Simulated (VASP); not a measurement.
Wanted: the native input for a VASP 6.6.1 run.

| Property | Result |
| --- | --- |
| Task | relaxation of cell and atoms |
| Functional | PBE |
| Dispersion | D3(BJ) |
| Potentials or basis | VASP PAW PBE potentials, release 64 (Sn_d, O) |
| Cutoff | 600 eV |
| k mesh | 6 × 6 × 8 |
| Occupations | gaussian, width 0.02 eV |
| Spin | no spin polarisation |
| Dipole correction | no |
| Further INCAR settings | ALGO = Normal; EDIFF = 1e-07; IBRION = 2; EDIFFG = -0.002; NSW = 100; ISIF = 3 |

The structure of SnO2 lies in POSCAR:

```
SnO2
1.0
    4.7700000000      0.0000000000      0.0000000000
    0.0000000000      4.7700000000      0.0000000000
    0.0000000000      0.0000000000      3.2100000000
Sn O
2 4
Direct
    0.0000000000      0.0000000000      0.0000000000
    0.5000000000      0.5000000000      0.5000000000
    0.3070000000      0.3070000000      0.0000000000
    0.6930000000      0.6930000000      0.0000000000
    0.1930000000      0.8070000000      0.5000000000
    0.8070000000      0.1930000000      0.5000000000
```

These files were run (other wordings do the same):

INCAR

```
SYSTEM = SnO2
ALGO = Normal
EDIFF = 1E-7
EDIFFG = -0.002
ENCUT = 600
GGA = PE
GGA_COMPAT = .False.
IBRION = 2
ISIF = 3
ISMEAR = 0
IVDW = 12
LASPH = .True.
LCHARG = .False.
LREAL = .False.
LWAVE = .False.
NELM = 120
NELMIN = 4
NSW = 100
PREC = Accurate
SIGMA = 0.02
```

KPOINTS

```
k-points
0
Gamma
  6 6 8
  0 0 0
```

Potentials or basis: VASP PAW PBE potentials, release 64 (Sn_d, O).

Command:

```bash
$ cat potpaw_PBE.64/Sn_d/POTCAR potpaw_PBE.64/O/POTCAR > POTCAR
$ mpirun -np 1 vasp_std > vasp.out
```

It gave:

The relaxed volume is 12.40 Å³/atom. The relaxed cell is a = 4.796 Å, b = 4.796 Å, c = 3.234 Å, α = 90.00°, β = 90.00°, γ = 90.00° and the space group after relaxing (to 0.1 Å) is P4_2/mnm (No. 136). The energy gained by relaxing is 3.1 meV/atom, the ionic steps are 8 and the pressure after relaxing is 0.0 GPa. The band gap on the k mesh is 0.80 eV and the dispersion energy per atom is -0.214 eV.

Caveat: semilocal functionals underestimate gaps, and a narrow one can read as zero; spin-orbit coupling is left out, which moves the levels of the heavy elements.

Run time: 12 min on 1 thread of Oxide Virtual Turin-like Processor (shared host), peak memory 0.26 GiB.
